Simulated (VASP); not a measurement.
Runs of VASP 6.6.1 on PbSe. The structure is that of space group Immm (No. 71), or close to it. The cells are those of the table. 

```csv
cell,gap on the mesh (eV),pressure (GPa)
"a = 4.410, b = 4.410, c = 3.980 Å, angles 63.2, 63.2, 68.0°, 2 atoms",none,-2.4
"a = 4.401, b = 4.401, c = 4.218 Å, angles 61.4, 61.4, 64.5°, 2 atoms",none,(b)
"a = 4.114, b = 4.114, c = 3.503 Å, angles 64.8, 64.8, 61.7°, 2 atoms",none,22.0
"a = 4.292, b = 4.292, c = 3.741 Å, angles 64.2, 64.2, 66.3°, 2 atoms",none,3.1
"a = 4.341, b = 4.341, c = 4.099 Å, angles 61.8, 61.8, 63.6°, 2 atoms",none,(a)
```

Alike in all rows: task single point; level PBE+D3(BJ); potentials or basis VASP PAW PBE potentials, release 64 (Pb_d, Se); no spin polarisation; k mesh 10 × 10 × 10; cutoff (eV) 520; smearing gaussian 0.03 eV.

Task: Fill in the values left out.

Result: (a) -0.1; (b) -2.3.

Caveats: spin-orbit coupling is left out, which moves the levels of the heavy elements; semilocal functionals underestimate gaps, and a narrow one can read as zero (at least some runs); the stress differs along the axes, from 3 to 32 GPa (at least some runs); the stress differs along the axes, from -0 to 5 GPa (at least some runs).

A k mesh can miss the band edges, and the runs leave out spin-orbit coupling on Pb, Se.

A gap of «none» marks levels without a gap at the run's occupations.

Cost: 5 timed runs behind this (PBE+D3(BJ) single point; inputs of 2 atoms) took 47 to 63 s of wall time each (median 50 s), on one MPI rank of Intel Xeon 6975P-C (Granite Rapids). Launch command: `mpirun -np 1 vasp_std > vasp.out`. The hosts were shared with other jobs.
